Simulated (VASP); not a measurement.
Wanted: the native input for a VASP 6.6.1 run.

| Item | Value |
| --- | --- |
| Task | single point |
| Functional | PBE |
| Potentials or basis | VASP PAW PBE potentials, release 64 (P, Ga_d, As) |
| Cutoff | 520 eV |
| k mesh | 6 × 6 × 2 |
| Occupations | gaussian, width 0.01 eV |
| Spin | no spin polarisation |
| Dipole correction | no |
| Further INCAR settings | ALGO = Normal; EDIFF = 1e-07; NBANDS = 46 |

The structure of Ga2AsP lies in POSCAR:

```
Ga2AsP
1.0
    3.9388104686      0.0000000000      0.0000000000
    0.0000000000      3.9388104686      0.0000000000
    0.0000000000      0.0000000000     11.1184180304
P Ga As
2 4 2
Direct
    0.5000000000      0.0000000000      0.1203587626
    0.0000000000      0.5000000000      0.8796412374
    0.5000000000      0.5000000000      0.0000000000
    0.0000000000      0.0000000000      0.7593580544
    0.5000000000      0.5000000000      0.5000000000
    0.0000000000      0.0000000000      0.2406419456
    0.5000000000      0.0000000000      0.6296054517
    0.0000000000      0.5000000000      0.3703945483
```

The input as run:

INCAR

```
PREC = Accurate ; ENCUT = 520
EDIFF = 1E-7 ; ISMEAR = 0
SIGMA = 0.01 ; LREAL = F
LASPH = T ; NELM = 60
ALGO = Normal ; ISIF = 2
LWAVE = F ; LCHARG = F
GGA = PE ; NBANDS = 46
```

KPOINTS

```
regular mesh
0
Gamma
  6 6 2
```

Potentials or basis: VASP PAW PBE potentials, release 64 (P, Ga_d, As).

Run with:

```console
$ cat potpaw_PBE.64/P/POTCAR potpaw_PBE.64/Ga_d/POTCAR potpaw_PBE.64/As/POTCAR > POTCAR
$ mpirun -np 1 vasp_std > vasp.out
```

It gave:

The pressure is 2.3 GPa. The largest force is 0.026 eV/Å. The band gap on the k mesh is 1.04 eV.

Wall time 120 s on 1 thread of Intel(R) Xeon(R) 6975P-C (Granite Rapids), on a shared host, peak memory 0.33 GiB.
